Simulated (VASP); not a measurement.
# Pb (Fm-3m) in VASP: a series of runs

The runs below take Pb through single point, with PBEsol.

Program: VASP 6.6.1. These are calculated values, not measurements. Logs are shortened: lines on timing, memory, paths and dates and some standing lists are left out, and cuts for length are marked.

**1. The cell of the first run**

It takes space group Fm-3m (No. 225, cubic). Conventional cell: a = 4.742 Å, b = 4.742 Å, c = 4.742 Å, α = 90.00°, β = 90.00°, γ = 90.00°. Within 4.4 Å of Pb (site symmetry m-3m) lie 12 Pb at 3.35 Å.

**2. Single point, PBEsol**

File INCAR:

```
PREC = Accurate
ENCUT = 500
EDIFF = 1E-6
ISMEAR = 0
SIGMA = 0.1
LREAL = False
LASPH = True
NELM = 120
ALGO = Normal
ISIF = 2
LWAVE = False
LCHARG = False
GGA = PS
NBANDS = 13
GGA_COMPAT = False
```

File KPOINTS:

```
regular mesh
0
Gamma
  22 22 22
```

File POSCAR:

```
Pb
1.0
    0.0000000000      2.3710315133      2.3710315133
    2.3710315133      0.0000000000      2.3710315133
    2.3710315133      2.3710315133      0.0000000000
Pb
1
Direct
    0.0000000000      0.0000000000      0.0000000000
```

Potentials or basis: VASP PAW PBE potentials, release 64 (Pb_d).

Run with:

```console
cat potpaw_PBE.64/Pb_d/POTCAR > POTCAR
mpirun -np 1 vasp_std > vasp.out
```

OUTCAR:

```text
PREC = Accurate
   ENCUT = 500
   EDIFF = 1E-6
   ISMEAR = 0
   LREAL = False
   LASPH = True
   NELM = 120
   ISIF = 2
   GGA = PS

 ion  position               nearest neighbor table
   1  0.000  0.000  0.000-

  LATTYP: Found a face centered cubic cell.
 ALAT       =     4.7420630266

  Lattice vectors:

 A1 = (   0.0000000000,   2.3710315133,   2.3710315133)
 A2 = (   2.3710315133,   0.0000000000,   2.3710315133)
 A3 = (   2.3710315133,   2.3710315133,   0.0000000000)

Analysis of symmetry for initial positions (statically):
=====================================================================
 Subroutine PRICEL returns:
 Original cell was already a primitive cell.

 Routine SETGRP: Setting up the symmetry group for a
 face centered cubic supercell.

 Subroutine GETGRP returns: Found 48 space group operations
 (whereof 48 operations were pure point group operations)
 out of a pool of 48 trial point group operations.

The static configuration has the point symmetry O_h .

Analysis of symmetry for dynamics (positions and initial velocities):
=====================================================================
 Subroutine PRICEL returns:
 Original cell was already a primitive cell.

 Routine SETGRP: Setting up the symmetry group for a
 face centered cubic supercell.

 Subroutine GETGRP returns: Found 48 space group operations
 (whereof 48 operations were pure point group operations)
 out of a pool of 48 trial point group operations.

The dynamic configuration has the point symmetry O_h .

 Subroutine INISYM returns: Found 48 space group operations
 (whereof 48 operations are pure point group operations),
 and found     1 'primitive' translations

----------------------------------------------------------------------------------------

                                     Primitive cell

  volume of cell :      26.6589

  direct lattice vectors                    reciprocal lattice vectors
     0.000000000  2.371031513  2.371031513    -0.210878682  0.210878682  0.210878682
     2.371031513  0.000000000  2.371031513     0.210878682 -0.210878682  0.210878682
     2.371031513  2.371031513  0.000000000     0.210878682  0.210878682 -0.210878682

  length of vectors
     3.353144923  3.353144923  3.353144923     0.365252591  0.365252591  0.365252591

  position of ions in fractional coordinates (direct lattice)
     0.000000000  0.000000000  0.000000000

  ion indices of the primitive-cell ions
   primitive index   ion index
                 1           1

----------------------------------------------------------------------------------------

 KPOINTS: regular mesh

Automatic generation of k-mesh.
 Grid dimensions read from file:
 generate k-points for:   22   22   22

 Generating k-lattice:

  Cartesian coordinates                     Fractional coordinates (reciprocal lattice)
    -0.009585395  0.009585395  0.009585395     0.045454545  0.000000000  0.000000000
     0.009585395 -0.009585395  0.009585395     0.000000000  0.045454545  0.000000000
     0.009585395  0.009585395 -0.009585395     0.000000000  0.000000000  0.045454545

  Length of vectors
     0.016602391  0.016602391  0.016602391

  Shift w.r.t. Gamma in fractional coordinates (k-lattice)
     0.000000000  0.000000000  0.000000000

 Subroutine IBZKPT returns following result:
 ===========================================

 Found    328 irreducible k-points:

 Following reciprocal coordinates:
            Coordinates               Weight
  0.000000  0.000000  0.000000      1.000000
  0.045455  0.000000  0.000000      8.000000
  0.090909  0.000000  0.000000      8.000000
  0.136364  0.000000  0.000000      8.000000
  0.181818  0.000000  0.000000      8.000000
  0.227273  0.000000  0.000000      8.000000
[... 16 lines left out ...]
  0.500000  0.045455  0.000000     24.000000
 -0.454545  0.045455  0.000000     24.000000
 [... further k-points ...]
   k-points           NKPTS =    328   k-points in BZ     NKDIM =    328   number of bands    NBANDS=     13
   number of dos      NEDOS =    301   number of ions     NIONS =      1
   total plane-waves  NPLWV =  13824
   dimension x,y,z NGX =    24 NGY =   24 NGZ =   24
   dimension x,y,z NGXF=    48 NGYF=   48 NGZF=   48
   ions per type =               1
   NGX,Y,Z   is equivalent  to a cutoff of  11.90, 11.90, 11.90 a.u.
   NGXF,Y,Z  is equivalent  to a cutoff of  23.80, 23.80, 23.80 a.u.
 SYSTEM =  unknown system
   PREC   = accura    normal or accurate (medium, high low for compatibility)
   ISTART =      0    job   : 0-new  1-cont  2-samecut
   ICHARG =      2    charge: 1-file 2-atom 10-const
   ISPIN  =      1    spin polarized calculation?
   LNONCOLLINEAR =      F non collinear calculations
   LSORBIT =      F    spin-orbit coupling
   LASPH  =      T    aspherical Exc in radial PAW
   ENCUT  =  500.0 eV  36.75 Ry    6.06 a.u.   6.11  6.11  6.11*2*pi/ulx,y,z
   NELM   =    120;   NELMIN=  2; NELMDL= -5     # of ELM steps
   EDIFF  = 0.1E-05   stopping-criterion for ELM
   LREAL  =      F    real-space projection
   EDIFFG = 0.1E-04   stopping-criterion for IOM
   NSW    =      0    number of steps for IOM
   IBRION =     -1    ionic relax: 0-MD 1-quasi-New 2-CG
   NFREE  =      0    steps in history (QN), initial steepest desc. (CG)
   ISIF   =      2    stress and relaxation
   ISYM   =      2    0-nonsym 1-usesym 2-fastsym
   POTIM  = 0.5000    time-step for ionic-motion
   TEBEG  =    0.0;   TEEND  =   0.0 temperature during run
   PSTRESS=    0.0 pullay stress
   NELECT =      14.0000    total number of electrons
   NUPDOWN=      -1.0000    fix difference up-down
   EMIN   =  10.00;   EMAX   =-10.00  energy-range for DOS
   EFERMI =   0.00;   METHOD = LEGACY
   ISMEAR =     0;   SIGMA  =   0.10  broadening in eV -4-tet -1-fermi 0-gaus
   EFERMI_NEDOS =   21; number of points for ismear=-14 and -15
   IALGO  =     38    algorithm
   IMIX   =      4    mixing-type and parameters
     AMIX     =   0.40;   BMIX     =  1.00
     AMIX_MAG =   1.60;   BMIX_MAG =  1.00
  volume/ion in A,a.u.               =      26.66       179.90
  Fermi-wavevector in a.u.,A,eV,Ry     =   1.320799  2.495949 23.735513  1.744511
  Thomas-Fermi vector in A             =   2.450599
   LORBIT       =      0    0 simple, 1 ext, 2 COOP (PROOUT), +10 PAW based schemes
   GGA     = PS    functional components
   LHFCALC =     F    Hartree Fock is set to
   AEXX    =    0.0000 exact exchange contribution
   IVDW    =     0    specifies the selected vdW correction
   LEPSILON=     F    determine dielectric tensor
   LRPA    =     F    only Hartree local field effects (RPA)
 non-spin polarized calculation
 Gauss-broadening in eV      SIGMA  =   0.10
  energy-cutoff  :      500.00
  volume of cell :       26.66
 maximum number of plane-waves:       700
   NGX = 13   NGY = 13   NGZ = 13

 number of electron      14.0000007 magnetization

 Free energy of the ion-electron system (eV)
  ---------------------------------------------------
  ext. energy  EPLUGINS =         0.00000000
  ---------------------------------------------------
  free energy    TOTEN  =        -3.93018181 eV

  energy without entropy =       -3.92759008  energy(sigma->0) =       -3.92888595

 E-fermi :   8.7216     XC(G=0): -10.9760

 val. band max:        8.7129924172   @ k =  -0.2273   0.1818   0.0000
 cond. band min:       8.7242218598   @ k =  -0.2727   0.3182   0.1364
 fundamental gap:      0.0112294426
 Fermi energy:         8.7215571525

 k-point     1 :       0.0000    0.0000    0.0000
  band No.  band energies     occupation
      1      -8.4790      2.00000
      2      -8.4790      2.00000
      3      -8.4790      2.00000
      4      -8.2703      2.00000
      5      -8.2703      2.00000
      6      -4.0845      2.00000
      7      17.0937      0.00000
      8      17.0937      0.00000
      9      17.0937      0.00000
     10      18.4450      0.00000
     11      21.6086      0.00000
     12      22.1273      0.00000
     13      22.1274      0.00000

 k-point     2 :       0.0455    0.0000    0.0000
  band No.  band energies     occupation
      1      -8.4795      2.00000
      2      -8.4746      2.00000
      3      -8.4746      2.00000
      4      -8.2709      2.00000
      5      -8.2709      2.00000
      6      -4.0392      2.00000
      7      16.4776      0.00000
      8      17.0361      0.00000
      9      17.0361      0.00000
     10      18.3724      0.00000
     11      21.8101      0.00000
     12      22.2253      0.00000
     13      22.2253      0.00000

 k-point     3 :       0.0909    0.0000    0.0000
  band No.  band energies     occupation
      1      -8.4811      2.00000
      2      -8.4623      2.00000
      3      -8.4623      2.00000
      4      -8.2716      2.00000
      5      -8.2716      2.00000
      6      -3.9029      2.00000
      7      15.1131      0.00000
      8      16.8752      0.00000
      9      16.8752      0.00000
     10      18.2909      0.00000
     11      22.0527      0.00000
     12      22.5069      0.00000
     13      22.5069      0.00000
[... 305 lines left out ...]
 k-point    23 :       0.5000    0.0455    0.0000
  band No.  band energies     occupation
      1      -8.5481      2.00000
      2      -8.4665      2.00000
      3      -8.4572      2.00000
      4      -8.0868      2.00000
      5      -8.0759      2.00000
      6       0.3692      2.00000
      7       3.8254      2.00000
      8      14.5407      0.00000
      9      14.7929      0.00000
     10      17.7023      0.00000
     11      19.7016      0.00000
     12      20.8493      0.00000
     13      21.0563      0.00000

 k-point    24 :      -0.4545    0.0455    0.0000
  band No.  band energies     occupation
      1      -8.5471      2.00000
      2      -8.4651      2.00000
      3      -8.4574      2.00000
      4      -8.0842      2.00000
      5      -8.0829      2.00000
      6       0.2739      2.00000
      7       3.9521      2.00000
      8      14.4336      0.00000
      9      14.9298      0.00000
     10      17.7486      0.00000
     11      19.6470      0.00000
     12      20.7595      0.00000
     13      21.1912      0.00000

 [... further k-points ...]
[... 5 lines left out ...]
  --------------------------------------------------------------------------------------
  -------------------------------------------------------------------------------------
  Total        1.2328808      1.2328808      1.2328808     -0.0000000     -0.0000000      0.0000000
  in kB       74.0951327     74.0951327     74.0951327     -0.0000000     -0.0000000      0.0000000
  external PRESSURE =      74.0951327 kB  Pullay stress =       0.0000000 kB

 VOLUME and BASIS-vectors are now :
 -----------------------------------------------------------------------------
  energy-cutoff  :      500.00
  volume of cell :       26.66
      direct lattice vectors                 reciprocal lattice vectors
     0.000000000  2.371031513  2.371031513    -0.210878682  0.210878682  0.210878682
     2.371031513  0.000000000  2.371031513     0.210878682 -0.210878682  0.210878682
     2.371031513  2.371031513  0.000000000     0.210878682  0.210878682 -0.210878682

 POSITION                                       TOTAL-FORCE (eV/Angst)
 -----------------------------------------------------------------------------------
      0.00000      0.00000      0.00000         0.000000      0.000000      0.000000
 -----------------------------------------------------------------------------------
    total drift:                               -0.000000      0.000000     -0.000000

  FREE ENERGIE OF THE ION-ELECTRON SYSTEM (eV)
  ---------------------------------------------------
  free  energy   TOTEN  =        -3.9301818126 eV

  energy  without entropy=       -3.9275900776  energy(sigma->0) =       -3.92888595
```

Run time: 89 s. Hardware: 1 thread of Intel Xeon 8259CL, shared host; peak memory 0.21 GiB.

What came out:

| Quantity | Value |
| --- | --- |
| Free energy | -3.9302 eV |
| Pressure | 7.4 GPa |
| Band gap on the k mesh | zero (bands 7 and 8 overlap by 10.43 eV) |

Caveat: the cell stands under pressure; the PAW data sets were made with another functional, which shifts forces and pressure a little; spin-orbit coupling is left out, which moves the levels of the heavy elements.

**3. Single point, PBEsol**

File INCAR:

```
SYSTEM = Pb
PREC = Accurate
ENCUT = 500
EDIFF = 1E-6
ISMEAR = 0
SIGMA = 0.1
LREAL = .False.
LASPH = .True.
NELM = 120
ALGO = Normal
ISIF = 2
LWAVE = .False.
LCHARG = .False.
GGA = PS
NBANDS = 13
GGA_COMPAT = .False.
```

File KPOINTS:

```
regular mesh
0
Gamma
  22 22 22
  0 0 0
```

POSCAR is that of step 2.

Potentials or basis: VASP PAW PBE potentials, release 64 (Pb_d).

Run with:

```console
cat potpaw_PBE.64/Pb_d/POTCAR > POTCAR
mpirun -np 1 vasp_std > vasp.out
```

Wall time 84 s (1 thread of Intel Xeon 8259CL, shared host); peak memory 0.22 GiB.

Results (log left out):

```
Free energy            : -3.9302 eV
Pressure               : 7.4 GPa
Band gap on the k mesh : zero (bands 7 and 8 overlap by 10.43 eV)
```

Levels at points of the mesh, in eV from the Fermi level:
| k point | band 5 | band 6 | band 7 | band 8 | band 9 | band 10 |
| --- | --- | --- | --- | --- | --- | --- |
| (0.00, 0.00, 0.00) | -16.99 | -12.81 | 8.37 | 8.37 | 8.37 | 9.72 |
| (0.50, 0.00, 0.00) | -16.80 | -8.35 | -4.99 | 6.23 | 6.23 | 9.19 |
| (0.50, 0.50, 0.00) | -16.75 | -6.61 | -3.92 | 2.09 | 2.09 | 5.71 |

Caveat: the cell stands under pressure; the PAW data sets were made with another functional, which shifts forces and pressure a little; spin-orbit coupling is left out, which moves the levels of the heavy elements.

**4. Single point, PBEsol**

This run uses another cell than the first one, of 28.40 Å³/atom.

File INCAR:

```
ALGO = Normal ; EDIFF = 1E-6
ENCUT = 500 ; GGA = PS
GGA_COMPAT = False ; ISIF = 2
ISMEAR = 0 ; LASPH = True
LCHARG = True ; LELF = True
LREAL = False ; LVHAR = True
LWAVE = False ; NBANDS = 13
NELM = 120 ; PREC = Accurate
SIGMA = 0.1
```

File KPOINTS:

```
k-points
0
Gamma
  22 22 22
```

File POSCAR:

```
Pb
1.0
    0.0000000000      2.4215098459      2.4215098459
    2.4215098459      0.0000000000      2.4215098459
    2.4215098459      2.4215098459      0.0000000000
Pb
1
Direct
    0.0000000000      0.0000000000      0.0000000000
```

Run with:

```console
cat potpaw_PBE.64/Pb_d/POTCAR > POTCAR
mpirun -np 1 vasp_std > vasp.out
```

Run time: 2.6 min. Hardware: 1 thread of Intel Xeon 8259CL, shared host; peak memory 0.24 GiB.

It converged, with:

- Free energy: -3.9859 eV
- Pressure: 2.9 GPa
- Band gap on the k mesh: zero (bands 7 and 8 overlap by 9.76 eV)

Levels at points of the mesh, in eV from the Fermi level:
| k point | band 5 | band 6 | band 7 | band 8 | band 9 | band 10 |
| --- | --- | --- | --- | --- | --- | --- |
| (0.00, 0.00, 0.00) | -16.92 | -12.28 | 7.89 | 7.89 | 7.89 | 9.75 |
| (0.50, 0.00, 0.00) | -16.76 | -8.25 | -4.61 | 5.89 | 5.89 | 9.21 |
| (0.50, 0.50, 0.00) | -16.71 | -6.68 | -3.60 | 2.06 | 2.06 | 5.52 |

Caveat: the PAW data sets were made with another functional, which shifts forces and pressure a little; spin-orbit coupling is left out, which moves the levels of the heavy elements.

**5. Single point, PBEsol**

This run uses another cell than the first one, of 28.40 Å³/atom.

File INCAR:

```
SYSTEM = Pb
ALGO = Normal
EDIFF = 1E-6
ENCUT = 500
GGA = PS
GGA_COMPAT = .FALSE.
ISIF = 2
ISMEAR = 0
LASPH = .TRUE.
LCHARG = .FALSE.
LREAL = .FALSE.
LWAVE = .FALSE.
NBANDS = 13
NELM = 120
PREC = Accurate
SIGMA = 0.1
```

File KPOINTS:

```
k-points
0
G
  22 22 22
  0 0 0
```

POSCAR is that of step 4.

Run with:

```console
cat potpaw_PBE.64/Pb_d/POTCAR > POTCAR
mpirun -np 1 vasp_std > vasp.out
```

Wall time 2.8 min (1 thread of Intel Xeon 8259CL, shared host); peak memory 0.24 GiB.

The run converged. Its results:

- Free energy: -3.9859 eV
- Pressure: 2.9 GPa
- Band gap on the k mesh: zero (bands 7 and 8 overlap by 9.76 eV)

Levels at points of the mesh, in eV from the Fermi level:
```
           k point  band 3  band 4  band 5  band 6  band 7  band 8  band 9  band 10  band 11  band 12
(0.00, 0.00, 0.00)  -17.09  -16.92  -16.92  -12.28    7.89    7.89    7.89     9.75    12.11    12.93
(0.50, 0.00, 0.00)  -17.08  -16.76  -16.76   -8.25   -4.61    5.89    5.89     9.21    10.02    11.55
(0.50, 0.50, 0.00)  -16.77  -16.71  -16.71   -6.68   -3.60    2.06    2.06     5.52     6.81    18.59
```

Caveat: the PAW data sets were made with another functional, which shifts forces and pressure a little; spin-orbit coupling is left out, which moves the levels of the heavy elements.

**6. Single point, PBEsol**

This run uses another cell than the first one, of 30.03 Å³/atom.

File INCAR:

```
PREC = Accurate
ENCUT = 500
EDIFF = 1E-6
ISMEAR = 0
SIGMA = 0.1
LREAL = False
LASPH = True
NELM = 120
ALGO = Normal
ISIF = 2
LWAVE = False
LCHARG = True
GGA = PS
LELF = True
LVHAR = True
NBANDS = 13
GGA_COMPAT = False
```

File KPOINTS:

```
regular mesh
0
Gamma
  22 22 22
```

File POSCAR:

```
Pb
1.0
    0.0000000000      2.4669484080      2.4669484080
    2.4669484080      0.0000000000      2.4669484080
    2.4669484080      2.4669484080      0.0000000000
Pb
1
Direct
    0.0000000000      0.0000000000      0.0000000000
```

Potentials or basis: VASP PAW PBE potentials, release 64 (Pb_d).

Run with:

```console
cat potpaw_PBE.64/Pb_d/POTCAR > POTCAR
mpirun -np 1 vasp_std > vasp.out
```

It took 2.9 min on 1 thread of Intel Xeon 8259CL, shared host; peak memory 0.24 GiB.

The run converged. Its results:

| Property | Result |
| --- | --- |
| Free energy | -4.0006 eV |
| Pressure | -0.1 GPa |
| Band gap on the k mesh | zero (bands 7 and 8 overlap by 9.19 eV) |

Levels at points of the mesh, in eV from the Fermi level:
| k point | band 3 | band 4 | band 5 | band 6 | band 7 | band 8 | band 9 | band 10 | band 11 | band 12 |
| --- | --- | --- | --- | --- | --- | --- | --- | --- | --- | --- |
| (0.00, 0.00, 0.00) | -17.02 | -16.88 | -16.88 | -11.86 | 7.46 | 7.46 | 7.46 | 9.74 | 11.41 | 12.52 |
| (0.50, 0.00, 0.00) | -17.01 | -16.74 | -16.74 | -8.17 | -4.30 | 5.60 | 5.60 | 9.21 | 9.52 | 11.23 |
| (0.50, 0.50, 0.00) | -16.75 | -16.70 | -16.70 | -6.74 | -3.35 | 2.02 | 2.02 | 5.36 | 6.65 | 18.30 |

Caveat: the PAW data sets were made with another functional, which shifts forces and pressure a little; spin-orbit coupling is left out, which moves the levels of the heavy elements.

(Continued in part 2 of 2.)

The gap in the log of VASP goes by the Fermi energy; the results here count the filled bands.